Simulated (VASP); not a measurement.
# CaF2 (Fm-3m) in VASP: notebook, part 2 of 2

VASP 6.6.1.

**3. Single point, PBEsol (volume scaled by 0.94)**

File INCAR:

```
  ALGO = Normal
  EDIFF = 1E-6
  ENCUT = 600
  GGA = PS
  GGA_COMPAT = False
  ISIF = 2
  ISMEAR = -1
  LASPH = True
  LCHARG = False
  LREAL = False
  LWAVE = False
  NBANDS = 19
  NELM = 120
  PREC = Accurate
  SIGMA = 0.02
```

File KPOINTS:

```
k-points
0
Gamma
  8 8 8
```

File POSCAR:

```
CaF2
1.0
    0.0000000000      2.6754945594      2.6754945594
    2.6754945594      0.0000000000      2.6754945594
    2.6754945594      2.6754945594      0.0000000000
Ca F
1 2
Direct
    0.0000000000      0.0000000000      0.0000000000
    0.2500000000      0.2500000000      0.2500000000
    0.7500000000      0.7500000000      0.7500000000
```

Potentials or basis: VASP PAW PBE potentials, release 64 (Ca_sv, F).

Launch:

```console
$ cat potpaw_PBE.64/Ca_sv/POTCAR potpaw_PBE.64/F/POTCAR > POTCAR
$ mpirun -np 1 vasp_std > vasp.out
```

OUTCAR:

```text
EDIFF = 1E-6
   ENCUT = 600
   GGA = PS
   ISIF = 2
   ISMEAR = -1
   LASPH = True
   LREAL = False
   NELM = 120
   PREC = Accurate

 ion  position               nearest neighbor table
   1  0.000  0.000  0.000-   3 2.32   3 2.32   3 2.32   2 2.32   3 2.32   2 2.32   2 2.32   2 2.32

   2  0.250  0.250  0.250-   1 2.32   1 2.32   1 2.32   1 2.32
   3  0.750  0.750  0.750-   1 2.32   1 2.32   1 2.32   1 2.32

  LATTYP: Found a face centered cubic cell.
 ALAT       =     5.3509891188

  Lattice vectors:

 A1 = (   0.0000000000,   2.6754945594,   2.6754945594)
 A2 = (   2.6754945594,   0.0000000000,   2.6754945594)
 A3 = (   2.6754945594,   2.6754945594,   0.0000000000)

Analysis of symmetry for initial positions (statically):
=====================================================================
 Subroutine PRICEL returns:
 Original cell was already a primitive cell.

 Routine SETGRP: Setting up the symmetry group for a
 face centered cubic supercell.

 Subroutine GETGRP returns: Found 48 space group operations
 (whereof 48 operations were pure point group operations)
 out of a pool of 48 trial point group operations.

The static configuration has the point symmetry O_h .

Analysis of symmetry for dynamics (positions and initial velocities):
=====================================================================
 Subroutine PRICEL returns:
 Original cell was already a primitive cell.

 Routine SETGRP: Setting up the symmetry group for a
 face centered cubic supercell.

 Subroutine GETGRP returns: Found 48 space group operations
 (whereof 48 operations were pure point group operations)
 out of a pool of 48 trial point group operations.

The dynamic configuration has the point symmetry O_h .

[... 107 lines left out ...]
   ISYM   =      2    0-nonsym 1-usesym 2-fastsym
   POTIM  = 0.5000    time-step for ionic-motion
   TEBEG  =    0.0;   TEEND  =   0.0 temperature during run
   PSTRESS=    0.0 pullay stress
   NELECT =      24.0000    total number of electrons
   NUPDOWN=      -1.0000    fix difference up-down
   EMIN   =  10.00;   EMAX   =-10.00  energy-range for DOS
   EFERMI =   0.00;   METHOD = LEGACY
   ISMEAR =    -1;   SIGMA  =   0.02  broadening in eV -4-tet -1-fermi 0-gaus
   EFERMI_NEDOS =   21; number of points for ismear=-14 and -15
   IALGO  =     38    algorithm
   IMIX   =      4    mixing-type and parameters
     AMIX     =   0.40;   BMIX     =  1.00
     AMIX_MAG =   1.60;   BMIX_MAG =  1.00
  volume/ion in A,a.u.               =      12.77        86.16
  Fermi-wavevector in a.u.,A,eV,Ry     =   1.400870  2.647260 26.700574  1.962437
  Thomas-Fermi vector in A             =   2.523788
   LORBIT       =      0    0 simple, 1 ext, 2 COOP (PROOUT), +10 PAW based schemes
   GGA     = PS    functional components
   LHFCALC =     F    Hartree Fock is set to
   AEXX    =    0.0000 exact exchange contribution
   IVDW    =     0    specifies the selected vdW correction
   LEPSILON=     F    determine dielectric tensor
   LRPA    =     F    only Hartree local field effects (RPA)
 non-spin polarized calculation
  energy-cutoff  :      600.00
  volume of cell :       38.30
 maximum number of plane-waves:      1303
   NGX = 15   NGY = 15   NGZ = 15

 number of electron      23.9999990 magnetization

 Free energy of the ion-electron system (eV)
  ---------------------------------------------------
  ext. energy  EPLUGINS =         0.00000000
  ---------------------------------------------------
  free energy    TOTEN  =       -17.88102754 eV

  energy without entropy =      -17.88102754  energy(sigma->0) =      -17.88102754

 E-fermi :  -0.1869     XC(G=0): -10.2199

 val. band max:       -0.7468324468   @ k =   0.5000   0.5000   0.0000
 cond. band min:       6.7072039775   @ k =   0.0000   0.0000   0.0000
 fundamental gap:      7.4540364243
 Fermi energy:        -0.1868754826

 k-point     1 :       0.0000    0.0000    0.0000
  band No.  band energies     occupation
      1     -36.2690      2.00000
      2     -20.7254      2.00000
      3     -19.8371      2.00000
      4     -17.2922      2.00000
      5     -17.2922      2.00000
      6     -17.2922      2.00000
[... 505 lines left out ...]
      6     -16.8220      2.00000
[... 11 lines left out ...]
     18      12.0820      0.00000
     19      14.0532      0.00000

 [... further k-points ...]
[... 5 lines left out ...]
  --------------------------------------------------------------------------------------
  -------------------------------------------------------------------------------------
  Total        0.9704464      0.9704464      0.9704464      0.0000000      0.0000000     -0.0000000
  in kB       40.5919499     40.5919499     40.5919499      0.0000000      0.0000000     -0.0000000
  external PRESSURE =      40.5919499 kB  Pullay stress =       0.0000000 kB

 VOLUME and BASIS-vectors are now :
 -----------------------------------------------------------------------------
  energy-cutoff  :      600.00
  volume of cell :       38.30
      direct lattice vectors                 reciprocal lattice vectors
     0.000000000  2.675494559  2.675494559    -0.186881337  0.186881337  0.186881337
     2.675494559  0.000000000  2.675494559     0.186881337 -0.186881337  0.186881337
     2.675494559  2.675494559  0.000000000     0.186881337  0.186881337 -0.186881337

 POSITION                                       TOTAL-FORCE (eV/Angst)
 -----------------------------------------------------------------------------------
      0.00000      0.00000      0.00000         0.000000      0.000000     -0.000000
      1.33775      1.33775      1.33775        -0.000000     -0.000000     -0.000000
      4.01324      4.01324      4.01324        -0.000000     -0.000000      0.000000
 -----------------------------------------------------------------------------------
    total drift:                                0.000000     -0.000000      0.000000

  FREE ENERGIE OF THE ION-ELECTRON SYSTEM (eV)
  ---------------------------------------------------
  free  energy   TOTEN  =       -17.8810275355 eV

  energy  without entropy=      -17.8810275355  energy(sigma->0) =      -17.88102754
```

OSZICAR:

```text
N       E                     dE             d eps       ncg     rms          rms(c)
DAV:   1     0.230330773296E+03    0.23033E+03   -0.14809E+04  1102   0.145E+03
DAV:   2    -0.650133789877E+01   -0.23683E+03   -0.23061E+03  1304   0.369E+02
DAV:   3    -0.185313900600E+02   -0.12030E+02   -0.11978E+02  1231   0.883E+01
DAV:   4    -0.189587324401E+02   -0.42734E+00   -0.42640E+00  1725   0.127E+01
DAV:   5    -0.189615556048E+02   -0.28232E-02   -0.28230E-02  1240   0.117E+00    0.734E+00
DAV:   6    -0.178859204185E+02    0.10756E+01   -0.42394E+00  1183   0.147E+01    0.294E+00
DAV:   7    -0.178701599460E+02    0.15760E-01   -0.10470E-01  1297   0.329E+00    0.167E+00
DAV:   8    -0.178785695075E+02   -0.84096E-02   -0.33466E-02  1235   0.204E+00    0.219E-01
DAV:   9    -0.178802466027E+02   -0.16771E-02   -0.64664E-03  1344   0.606E-01    0.124E-01
DAV:  10    -0.178810166034E+02   -0.77000E-03   -0.14823E-03  1140   0.308E-01    0.196E-02
DAV:  11    -0.178810244248E+02   -0.78214E-05   -0.56109E-05  1289   0.655E-02    0.787E-03
DAV:  12    -0.178810277247E+02   -0.32999E-05   -0.81599E-06  1391   0.289E-02    0.309E-03
DAV:  13    -0.178810275355E+02    0.18921E-06   -0.30281E-06  1248   0.142E-02
   1 F= -.17881028E+02 E0= -.17881028E+02  d E =-.731759E-14
```

stdout:

```text
POSCAR found type information on POSCAR CaF
 POSCAR found :  2 types and       3 ions
 scaLAPACK will be used
 -----------------------------------------------------------------------------
|                                                                             |
|                                                                             |
|     You enforced a specific xc type in the INCAR file but a different       |
|     I HOPE YOU KNOW WHAT YOU ARE DOING!                                     |
|                                                                             |
 -----------------------------------------------------------------------------

 LDA part: xc-table for (Slater+PW92), standard interpolation
 POSCAR, INCAR and KPOINTS ok, starting setup
 FFT: planning ... GRIDC
 FFT: planning ... GRID_SOFT
 FFT: planning ... GRID
 WAVECAR not read
 entering main loop
```

It took 11 s on 1 thread of Intel Xeon 6975P-C (Granite Rapids), shared host; peak memory 0.18 GiB.

What came out:

```yaml
Free_energy: -17.8810 eV
Pressure: 4.1 GPa
Band_gap_on_the_k_mesh: 7.45 eV, indirect (least direct gap 7.72 eV)
```

Caveat: the cell differs from its parent crystal (volume scaled by 0.94); the PAW data sets were made with another functional, which shifts forces and pressure a little. A k mesh can miss the band edges.

**4. Single point, PBEsol (volume scaled by 0.98)**

File INCAR:

```
SYSTEM = CaF2
PREC = Accurate
ENCUT = 600
EDIFF = 1E-6
ISMEAR = -1
SIGMA = 0.02
LREAL = .False.
LASPH = .True.
NELM = 120
ALGO = Normal
ISIF = 2
LWAVE = .False.
LCHARG = .False.
GGA = PS
NBANDS = 19
GGA_COMPAT = .False.
```

File KPOINTS:

```
regular mesh
0
Gamma
  8 8 8
  0 0 0
```

File POSCAR:

```
CaF2
1.0
    0.0000000000      2.7129189108      2.7129189108
    2.7129189108      0.0000000000      2.7129189108
    2.7129189108      2.7129189108      0.0000000000
Ca F
1 2
Direct
    0.0000000000      0.0000000000      0.0000000000
    0.2500000000      0.2500000000      0.2500000000
    0.7500000000      0.7500000000      0.7500000000
```

Launch:

```console
$ cat potpaw_PBE.64/Ca_sv/POTCAR potpaw_PBE.64/F/POTCAR > POTCAR
$ mpirun -np 1 vasp_std > vasp.out
```

It took 9.8 s on 1 thread of Intel Xeon 6975P-C (Granite Rapids), shared host; peak memory 0.18 GiB.

Results (log left out):

| Property | Result |
| --- | --- |
| Free energy | -17.9048 eV |
| Pressure | 0.0 GPa |
| Band gap on the k mesh | 7.21 eV, indirect (least direct gap 7.47 eV) |

Levels at points of the mesh, in eV from the valence-band top:
| k point | band 10 | band 11 | band 12 | band 13 | band 14 | band 15 |
| --- | --- | --- | --- | --- | --- | --- |
| (0.00, 0.00, 0.00) | -0.26 | -0.26 | -0.26 | 7.21 | 9.20 | 9.20 |
| (0.50, 0.00, 0.00) | -1.28 | -0.86 | -0.86 | 9.43 | 9.43 | 9.83 |
| (0.50, 0.50, 0.00) | -0.38 | -0.38 | 0.00 | 8.07 | 9.59 | 10.18 |

Caveat: the cell differs from its parent crystal (volume scaled by 0.98); the PAW data sets were made with another functional, which shifts forces and pressure a little. A k mesh can miss the band edges.

**5. Single point, PBEsol**

This run uses another cell than the first one, of 13.58 Å³/atom, 1.042 times its volume.

File INCAR:

```
PREC = Accurate ; ENCUT = 600
EDIFF = 1E-6 ; ISMEAR = -1
SIGMA = 0.02 ; LREAL = F
LASPH = T ; NELM = 120
ALGO = Normal ; ISIF = 2
LWAVE = F ; LCHARG = T
GGA = PS ; LELF = T
LVHAR = T ; NBANDS = 19
GGA_COMPAT = F
```

File KPOINTS:

```
Automatic mesh
0
Gamma
  8 8 8
```

File POSCAR:

```
CaF2
1.0
    0.0000000000      2.7312500000      2.7312500000
    2.7312500000      0.0000000000      2.7312500000
    2.7312500000      2.7312500000      0.0000000000
Ca F
1 2
Direct
    0.0000000000      0.0000000000      0.0000000000
    0.2500000000      0.2500000000      0.2500000000
    0.7500000000      0.7500000000      0.7500000000
```

Launch:

```console
$ cat potpaw_PBE.64/Ca_sv/POTCAR potpaw_PBE.64/F/POTCAR > POTCAR
$ mpirun -np 1 vasp_std > vasp.out
```

Run time: 11 s. Hardware: 1 thread of Intel Xeon 6975P-C (Granite Rapids), shared host; peak memory 0.18 GiB.

It converged, with:

* Free energy: -17.9024 eV
* Pressure: -1.7 GPa
* Band gap on the k mesh: 7.09 eV, indirect (least direct gap 7.35 eV)

Levels at points of the mesh, in eV from the valence-band top:
| k point | band 8 | band 9 | band 10 | band 11 | band 12 | band 13 | band 14 | band 15 | band 16 | band 17 |
| --- | --- | --- | --- | --- | --- | --- | --- | --- | --- | --- |
| (0.00, 0.00, 0.00) | -2.14 | -2.14 | -0.26 | -0.26 | -0.26 | 7.09 | 9.12 | 9.12 | 11.22 | 11.22 |
| (0.50, 0.00, 0.00) | -1.54 | -1.31 | -1.26 | -0.85 | -0.85 | 9.35 | 9.35 | 9.70 | 10.54 | 10.95 |
| (0.50, 0.50, 0.00) | -1.67 | -1.67 | -0.37 | -0.37 | 0.00 | 8.02 | 9.47 | 10.07 | 10.86 | 10.86 |

Caveat: the PAW data sets were made with another functional, which shifts forces and pressure a little.

**6. The runs side by side**

```tsv
cell	gap on the mesh (eV)	pressure (GPa)
a = 3.810 Å, angles 60.0°, 3 atoms	7.33	1.9
a = 3.784 Å, angles 60.0°, 3 atoms	7.45	4.1
a = 3.837 Å, angles 60.0°, 3 atoms	7.21	0.0
a = 3.863 Å, angles 60.0°, 3 atoms	7.09	-1.7
```

Alike in all rows: task single point; level PBEsol; potentials or basis VASP PAW PBE potentials, release 64 (Ca_sv, F); no spin polarisation; k mesh 8 × 8 × 8; cutoff (eV) 600; smearing fermi-dirac 0.02 eV.

Caveats: the PAW data sets were made with another functional, which shifts forces and pressure a little.

Total energies depend on the potentials used, so only differences within one code and one set of settings carry meaning.
